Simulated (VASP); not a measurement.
# Fe2Ge in VASP: notebook

Fe2Ge is run at these levels: PBEsol; tasks: single point.

Program: VASP 6.6.1. These are calculated values, not measurements. Logs are shortened: lines on timing, memory, paths and dates and some standing lists are left out, and cuts for length are marked.

**1. The cell of the first run**

The structure is hexagonal, space group P6/mmm (No. 191). The conventional cell has a = 4.079 Å, b = 4.079 Å, c = 2.573 Å, α = 90.00°, β = 90.00°, γ = 120.00°. Within 3.4 Å of Ge (site symmetry 6/mmm) lie 2 Ge at 2.57 Å and 12 Fe at 2.68 Å. Within 3.1 Å of Fe (site symmetry -6m2) lie 5 Fe at 2.35 to 2.57 Å and 6 Ge at 2.68 Å.

**2. Single point, PBEsol, collinear spin, ferromagnetic start (12.36 Å³/atom)**

INCAR

```
PREC = Accurate
ENCUT = 520
EDIFF = 1E-6
ISMEAR = -1
SIGMA = 0.05
LREAL = F
LASPH = T
NELM = 150
ALGO = Fast
ISIF = 2
LWAVE = F
LCHARG = F
ISPIN = 2
MAGMOM = 0 3 3
LORBIT = 11
LMAXMIX = 4
GGA = PS
NBANDS = 26
```

KPOINTS

```
Automatic mesh
0
Gamma
  7 7 10
```

POSCAR

```
Fe2Ge
1.0
    4.0786381062      0.0000000000      0.0000000000
   -2.0393190531      3.5322042128      0.0000000000
    0.0000000000      0.0000000000      2.5728496086
Ge Fe
1 2
Direct
    0.0000000000      0.0000000000      0.0000000000
    0.3333333333      0.6666666667      0.5000000000
    0.6666666667      0.3333333333      0.5000000000
```

Potentials or basis: VASP PAW PBE potentials, release 64 (Ge_d, Fe).

Launch:

```console
$ cat potpaw_PBE.64/Ge_d/POTCAR potpaw_PBE.64/Fe/POTCAR > POTCAR
$ mpirun -np 1 vasp_std > vasp.out
```

OUTCAR:

```text
PREC = Accurate
   ENCUT = 520
   EDIFF = 1E-6
   ISMEAR = -1
   LREAL = F
   LASPH = T
   NELM = 150
   ISIF = 2
   ISPIN = 2
   LORBIT = 11
   GGA = PS

 ion  position               nearest neighbor table
   1  0.000  0.000  0.000-   2 2.68   3 2.68   2 2.68   3 2.68   2 2.68   2 2.68   3 2.68   3 2.68
                             3 2.68   3 2.68   2 2.68   2 2.68
   2  0.333  0.667  0.500-   3 2.35   3 2.35   3 2.35   1 2.68   1 2.68   1 2.68   1 2.68   1 2.68
                             1 2.68
   3  0.667  0.333  0.500-   2 2.35   2 2.35   2 2.35   1 2.68   1 2.68   1 2.68   1 2.68   1 2.68
                             1 2.68

  LATTYP: Found a hexagonal cell.
 ALAT       =     4.0786381062
 C/A-ratio  =     0.6308109574

  Lattice vectors:

 A1 = (   4.0786381062,   0.0000000000,   0.0000000000)
 A2 = (  -2.0393190531,   3.5322042128,   0.0000000000)
 A3 = (   0.0000000000,   0.0000000000,   2.5728496086)

Analysis of symmetry for initial positions (statically):
=====================================================================
 Subroutine PRICEL returns:
 Original cell was already a primitive cell.

 Routine SETGRP: Setting up the symmetry group for a
 hexagonal supercell.

 Subroutine GETGRP returns: Found 24 space group operations
 (whereof 24 operations were pure point group operations)
 out of a pool of 24 trial point group operations.

The static configuration has the point symmetry D_6h.

Analysis of symmetry for dynamics (positions and initial velocities):
=====================================================================
 Subroutine PRICEL returns:
 Original cell was already a primitive cell.

 Routine SETGRP: Setting up the symmetry group for a
 hexagonal supercell.

 Subroutine GETGRP returns: Found 24 space group operations
 (whereof 24 operations were pure point group operations)
 out of a pool of 24 trial point group operations.

The dynamic configuration has the point symmetry D_6h.

Analysis of structural, dynamic, and magnetic symmetry:
=====================================================================
 Subroutine PRICEL returns:
 Original cell was already a primitive cell.

 Routine SETGRP: Setting up the symmetry group for a
 hexagonal supercell.

 Subroutine GETGRP returns: Found 24 space group operations
 (whereof 24 operations were pure point group operations)
 out of a pool of 24 trial point group operations.

The overall configuration has the point symmetry D_6h.

 Subroutine INISYM returns: Found 24 space group operations
 (whereof 24 operations are pure point group operations),
[... 122 lines left out ...]
   LORBIT       =     11    0 simple, 1 ext, 2 COOP (PROOUT), +10 PAW based schemes
   GGA     = PS    functional components
   LHFCALC =     F    Hartree Fock is set to
   AEXX    =    0.0000 exact exchange contribution
   IVDW    =     0    specifies the selected vdW correction
   LEPSILON=     F    determine dielectric tensor
   LRPA    =     F    only Hartree local field effects (RPA)
 spin polarized calculation
 RMM-DIIS sequential band-by-band and
  energy-cutoff  :      520.00
  volume of cell :       37.07
 maximum number of plane-waves:      1018
   NGX = 15   NGY = 15   NGZ =  9

 number of electron      29.9999996 magnetization       4.5217353

 Free energy of the ion-electron system (eV)
  ---------------------------------------------------
  ext. energy  EPLUGINS =         0.00000000
  ---------------------------------------------------
  free energy    TOTEN  =       -22.18700042 eV

  energy without entropy =      -22.16066252  energy(sigma->0) =      -22.17383147

 E-fermi :   7.8517     XC(G=0): -13.0974

 val. band max:        7.8447688383   @ k =   0.2857   0.0000   0.4000
 cond. band min:       7.8521236462   @ k =   0.2857   0.0000   0.2000
 fundamental gap:      0.0073548079
 Fermi energy:         7.8517152461

 spin component 1

 k-point     1 :       0.0000    0.0000    0.0000
  band No.  band energies     occupation
      1     -17.3899      1.00000
      2     -17.1339      1.00000
      3     -17.1339      1.00000
      4     -17.1256      1.00000
      5     -17.1256      1.00000
      6      -5.2905      1.00000
[... 685 lines left out ...]
     25      21.9873      0.00000
     26      24.7127      0.00000

 [... further k-points ...]

 spin component 2

 k-point     1 :       0.0000    0.0000    0.0000
  band No.  band energies     occupation
      1     -17.3890      1.00000
      2     -17.1302      1.00000
      3     -17.1302      1.00000
      4     -17.1189      1.00000
      5     -17.1189      1.00000
      6      -5.1718      1.00000
[... 685 lines left out ...]
     25      22.3429      0.00000
     26      25.0724      0.00000

 [... further k-points ...]

------------------------ aborting loop because EDIFF is reached ----------------------------------------

  FORCE on cell =-STRESS in cart. coord.  units (eV):
  Direction    XX          YY          ZZ          XY          YZ          ZX
  --------------------------------------------------------------------------------------
  -------------------------------------------------------------------------------------
  Total       -0.3128047     -0.3128047      0.2937870      0.0000000     -0.0000000      0.0000000
  in kB      -13.5209911    -13.5209911     12.6989498      0.0000000     -0.0000000      0.0000000
  external PRESSURE =      -4.7810108 kB  Pullay stress =       0.0000000 kB

 VOLUME and BASIS-vectors are now :
 -----------------------------------------------------------------------------
  energy-cutoff  :      520.00
  volume of cell :       37.07
      direct lattice vectors                 reciprocal lattice vectors
     4.078638106  0.000000000  0.000000000     0.245179880  0.141554670  0.000000000
    -2.039319053  3.532204213  0.000000000     0.000000000  0.283109339  0.000000000
     0.000000000  0.000000000  2.572849609     0.000000000  0.000000000  0.388674098

 POSITION                                       TOTAL-FORCE (eV/Angst)
 -----------------------------------------------------------------------------------
      0.00000      0.00000      0.00000         0.000000      0.000000      0.000000
     -0.00000      2.35480      1.28642        -0.000000      0.000000     -0.000000
      2.03932      1.17740      1.28642         0.000000      0.000000      0.000000
 -----------------------------------------------------------------------------------
    total drift:                                0.000000      0.000000      0.000000

  FREE ENERGIE OF THE ION-ELECTRON SYSTEM (eV)
  ---------------------------------------------------
  free  energy   TOTEN  =       -22.1870004152 eV

  energy  without entropy=      -22.1606625156  energy(sigma->0) =      -22.17383147

 total charge

# of ion       s       p       d       tot
------------------------------------------
    1        1.084   1.227  10.110  12.421
    2        0.440   0.475   6.393   7.308
    3        0.440   0.475   6.393   7.308
--------------------------------------------------
tot          1.963   2.178  22.896  27.037

 magnetization (x)

# of ion       s       p       d       tot
------------------------------------------
    1        0.031  -0.046   0.002  -0.013
    2        0.000   0.012   2.212   2.225
    3        0.000   0.012   2.212   2.225
--------------------------------------------------
tot          0.032  -0.022   4.426   4.436
```

It took 3.2 min on 1 thread of Intel Xeon 8259CL, shared host; peak memory 0.21 GiB.

Results:

```yaml
Free_energy: -22.1870 eV
Pressure: -0.5 GPa
Net_moment: 4.52 μB per cell
Site_moments: Ge -0.01; Fe +2.23 μB
Valence_electrons_inside_the_program's_atomic_spheres: Ge 12.42; Fe 7.31
```

Caveat: the PAW data sets were made with another functional, which shifts forces and pressure a little.

**3. Single point, PBEsol, collinear spin, ferromagnetic start (13.67 Å³/atom)**

This run uses another cell than the first one, of 13.67 Å³/atom.

INCAR

```
SYSTEM = Fe2Ge
PREC = Accurate ; ENCUT = 520
EDIFF = 1E-6 ; ISMEAR = -1
SIGMA = 0.05 ; LREAL = .False.
LASPH = .True. ; NELM = 150
ALGO = Normal ; ISIF = 2
LWAVE = .False. ; LCHARG = .True.
ISPIN = 2 ; MAGMOM = 0 3 3
LORBIT = 11 ; LMAXMIX = 4
GGA = PS ; LELF = .True.
LVHAR = .True. ; NBANDS = 26
```

KPOINTS

```
Automatic mesh
0
Gamma
  7 7 10
  0 0 0
```

POSCAR

```
Fe2Ge
1.0
    4.2184250218      0.0000000000      0.0000000000
   -2.1092125109      3.6532632329      0.0000000000
    0.0000000000      0.0000000000      2.6610287267
Ge Fe
1 2
Direct
    0.0000000000      0.0000000000      0.0000000000
    0.3333333333      0.6666666667      0.5000000000
    0.6666666667      0.3333333333      0.5000000000
```

Potentials or basis: VASP PAW PBE potentials, release 64 (Ge_d, Fe).

Launch:

```console
$ cat potpaw_PBE.64/Ge_d/POTCAR potpaw_PBE.64/Fe/POTCAR > POTCAR
$ mpirun -np 1 vasp_std > vasp.out
```

Wall time 2.3 min (1 thread of Intel Xeon 8259CL, shared host); peak memory 0.22 GiB.

It converged, with:

* Free energy: -22.0436 eV
* Pressure: -10.9 GPa
* Net moment: 5.21 μB per cell
* Site moments: Ge +0.01; Fe +2.55 μB
* Valence electrons inside the program's atomic spheres: Ge 12.31; Fe 7.11

Stress tensor (GPa, compression positive):
```
-11.02   0.00   0.00
  0.00 -11.02   0.00
  0.00   0.00 -10.58
```

Levels at points of the mesh, in eV from the Fermi level:
Spin up:
| k point | band 16 | band 17 | band 18 | band 19 | band 20 | band 21 |
| --- | --- | --- | --- | --- | --- | --- |
| (0.00, 0.00, 0.00) | -1.58 | -0.01 | 1.85 | 1.85 | 2.70 | 2.70 |
| (0.00, 0.00, 0.50) | -0.69 | -0.49 | 3.45 | 3.45 | 4.24 | 5.71 |
Spin down:
```csv
k point,band 8,band 9,band 10,band 11,band 12,band 13,band 14,band 15,band 16,band 17
"(0.00, 0.00, 0.00)",-3.70,-2.39,-1.22,-1.07,-1.07,0.50,0.50,0.63,1.43,1.43
"(0.00, 0.00, 0.50)",-1.80,-1.80,-1.02,-1.02,-0.73,-0.73,-0.28,-0.28,1.12,1.81
```

Caveat: the cell stands under tension; the PAW data sets were made with another functional, which shifts forces and pressure a little.

**4. Single point, PBEsol, collinear spin, ferromagnetic start (13.93 Å³/atom)**

This run uses another cell than the first one, of 13.93 Å³/atom.

INCAR

```
SYSTEM = Fe2Ge
  PREC = Accurate
  ENCUT = 520
  EDIFF = 1E-6
  ISMEAR = -1
  SIGMA = 0.05
  LREAL = .FALSE.
  LASPH = .TRUE.
  NELM = 150
  ALGO = Normal
  ISIF = 2
  LWAVE = .FALSE.
  LCHARG = .FALSE.
  ISPIN = 2
  MAGMOM = 0 3 3
  LORBIT = 11
  LMAXMIX = 4
  GGA = PS
  NBANDS = 26
```

KPOINTS

```
Automatic mesh
0
G
  7 7 10
  0 0 0
```

POSCAR

```
Fe2Ge
1.0
    4.2452946954      0.0000000000      0.0000000000
   -2.1226473477      3.6765330528      0.0000000000
    0.0000000000      0.0000000000      2.6779784113
Ge Fe
1 2
Direct
    0.0000000000      0.0000000000      0.0000000000
    0.3333333333      0.6666666667      0.5000000000
    0.6666666667      0.3333333333      0.5000000000
```

Potentials or basis: VASP PAW PBE potentials, release 64 (Ge_d, Fe).

Launch:

```console
$ cat potpaw_PBE.64/Ge_d/POTCAR potpaw_PBE.64/Fe/POTCAR > POTCAR
$ mpirun -np 1 vasp_std > vasp.out
```

OUTCAR:

```text
SYSTEM = Fe2Ge
   PREC = Accurate
   ENCUT = 520
   EDIFF = 1E-6
   ISMEAR = -1
   LREAL = .FALSE.
   LASPH = .TRUE.
   NELM = 150
   ISIF = 2
   ISPIN = 2
   LORBIT = 11
   GGA = PS

 ion  position               nearest neighbor table
   1  0.000  0.000  0.000-   2 2.79   3 2.79   2 2.79   3 2.79   3 2.79   3 2.79   2 2.79   2 2.79
                             3 2.79   3 2.79   2 2.79   2 2.79
   2  0.333  0.667  0.500-   3 2.45   3 2.45   3 2.45   1 2.79   1 2.79   1 2.79   1 2.79   1 2.79
                             1 2.79
   3  0.667  0.333  0.500-   2 2.45   2 2.45   2 2.45   1 2.79   1 2.79   1 2.79   1 2.79   1 2.79
                             1 2.79

  LATTYP: Found a hexagonal cell.
 ALAT       =     4.2452946954
 C/A-ratio  =     0.6308109574
[... 1618 lines left out ...]
      direct lattice vectors                 reciprocal lattice vectors
     4.245294695  0.000000000  0.000000000     0.235554908  0.135997689  0.000000000
    -2.122647348  3.676533053  0.000000000     0.000000000  0.271995379  0.000000000
     0.000000000  0.000000000  2.677978411     0.000000000  0.000000000  0.373416005

 POSITION                                       TOTAL-FORCE (eV/Angst)
 -----------------------------------------------------------------------------------
      0.00000      0.00000      0.00000        -0.000000      0.000000      0.000000
     -0.00000      2.45102      1.33899         0.000000      0.000000     -0.000000
      2.12265      1.22551      1.33899        -0.000000      0.000000      0.000000
 -----------------------------------------------------------------------------------
    total drift:                                0.000000      0.000000      0.000000

  FREE ENERGIE OF THE ION-ELECTRON SYSTEM (eV)
  ---------------------------------------------------
  free  energy   TOTEN  =       -21.9857725025 eV

  energy  without entropy=      -21.9689576774  energy(sigma->0) =      -21.97736509

 total charge

# of ion       s       p       d       tot
------------------------------------------
    1        1.109   1.116  10.067  12.292
    2        0.408   0.394   6.275   7.077
    3        0.408   0.394   6.275   7.077
--------------------------------------------------
tot          1.926   1.903  22.616  26.446

 magnetization (x)

# of ion       s       p       d       tot
------------------------------------------
    1        0.046  -0.040   0.001   0.007
    2        0.006   0.011   2.570   2.586
    3        0.006   0.011   2.570   2.586
--------------------------------------------------
tot          0.057  -0.018   5.141   5.180
```

Run time: 2.2 min. Hardware: 1 thread of Intel Xeon 8259CL, shared host; peak memory 0.22 GiB.

Results:

```yaml
Free_energy: -21.9858 eV
Pressure: -12.5 GPa
Net_moment: 5.27 μB per cell
Site_moments: Ge +0.01; Fe +2.59 μB
Valence_electrons_inside_the_program's_atomic_spheres: Ge 12.29; Fe 7.08
```

Caveat: the cell stands under tension; the PAW data sets were made with another functional, which shifts forces and pressure a little.

**5. Single point, PBEsol, collinear spin, ferromagnetic start (atoms moved at random)**

INCAR

```
PREC     = Accurate       # precision mode
ENCUT    = 520            # plane-wave cutoff, eV
EDIFF    = 1E-6           # SCF threshold, eV
ISMEAR   = -1             # smearing method
SIGMA    = 0.05           # smearing width, eV
LREAL    = False          # projectors in reciprocal space
LASPH    = True           # aspherical terms in the spheres
NELM     = 150            # most SCF steps
ALGO     = Normal         # electronic algorithm
ISIF     = 2              # what is computed and relaxed
LWAVE    = False          # write WAVECAR
LCHARG   = True           # write CHGCAR
ISPIN    = 2              # spin polarisation
MAGMOM   = 0 3 3          # initial moments
LORBIT   = 11             # projections on sites
LMAXMIX  = 4              # l up to which the mixer works
GGA      = PS             # functional
LELF     = True           # ELF
LVHAR    = True         
NBANDS   = 26             # bands
```

KPOINTS

```
Automatic mesh
0
Gamma
  7 7 10
```

POSCAR

```
Fe2Ge
1.0
    4.1636340796      0.0000000000      0.0000000000
   -2.0818170398      3.6058128850      0.0000000000
    0.0000000000      0.0000000000      2.6264660000
Ge Fe
1 2
Direct
    0.0042280000     -0.0022510000     -0.0070490000
    0.3412070000      0.6679740000      0.4910000000
    0.6738800000      0.3464490000      0.5076670000
```

Launch:

```console
$ cat potpaw_PBE.64/Ge_d/POTCAR potpaw_PBE.64/Fe/POTCAR > POTCAR
$ mpirun -np 1 vasp_std > vasp.out
```

Wall time 2.8 min (1 thread of Intel Xeon 6975P-C (Granite Rapids), shared host); peak memory 0.45 GiB.

Results (log left out):

```
Free energy                                           : -22.1254 eV
Pressure                                              : -7.0 GPa
Largest force                                         : 0.485 eV/Å
Net moment                                            : 5.02 μB per cell
Site moments                                          : Ge +0.00; Fe +2.46 μB
Valence electrons inside the program's atomic spheres : Ge 12.35; Fe 7.18
```

Forces in eV/Å, atoms in the order of the input:
```
Ge  -0.014  0.142  0.017
Fe  -0.197  0.234 -0.237
Fe   0.211 -0.376  0.221
```

Stress tensor (GPa, compression positive):
```
-6.63 -0.54  0.02
-0.54 -8.14  0.00
 0.02  0.00 -6.18
```

Levels at points of the mesh, in eV from the Fermi level:
Spin up:
| k point | band 16 | band 17 | band 18 | band 19 | band 20 | band 21 |
| --- | --- | --- | --- | --- | --- | --- |
| (0.00, 0.00, 0.00) | -1.41 | 0.20 | 1.96 | 2.08 | 2.74 | 2.91 |
| (0.00, 0.00, 0.50) | -0.58 | -0.34 | 3.55 | 3.69 | 4.57 | 6.03 |
Spin down:
```csv
k point,band 9,band 10,band 11,band 12,band 13,band 14,band 15,band 16
"(0.00, 0.00, 0.00)",-2.52,-1.30,-1.17,-1.13,0.41,0.52,0.82,1.38
"(0.00, 0.00, 0.50)",-1.89,-1.28,-1.00,-0.83,-0.81,-0.33,-0.31,1.18
```

Caveat: the cell differs from its parent crystal (atoms moved at random); the cell stands under tension; the PAW data sets were made with another functional, which shifts forces and pressure a little.

**6. The runs side by side**

```tsv
cell	gap on the mesh (eV)	pressure (GPa)	moment (μB)
a = 4.079, b = 4.079, c = 2.573 Å, angles 90.0, 90.0, 120.0°, 3 atoms, atomic positions A	none	-0.5	4.52
a = 4.218, b = 4.218, c = 2.661 Å, angles 90.0, 90.0, 120.0°, 3 atoms, atomic positions A	none	-10.9	5.21
a = 4.245, b = 4.245, c = 2.678 Å, angles 90.0, 90.0, 120.0°, 3 atoms, atomic positions A	none	-12.5	5.27
a = 4.164, b = 4.164, c = 2.626 Å, angles 90.0, 90.0, 120.0°, 3 atoms, atomic positions B	none	-7.0	5.02
```

Alike in all rows: task single point; level PBEsol; potentials or basis VASP PAW PBE potentials, release 64 (Ge_d, Fe); spin collinear, ferromagnetic start; k mesh 7 × 7 × 10; cutoff (eV) 520; smearing fermi-dirac 0.05 eV.

Caveats: the PAW data sets were made with another functional, which shifts forces and pressure a little; the cell stands under tension (at least some runs).

Total energies depend on the potentials used, so only differences within one code and one set of settings carry meaning.
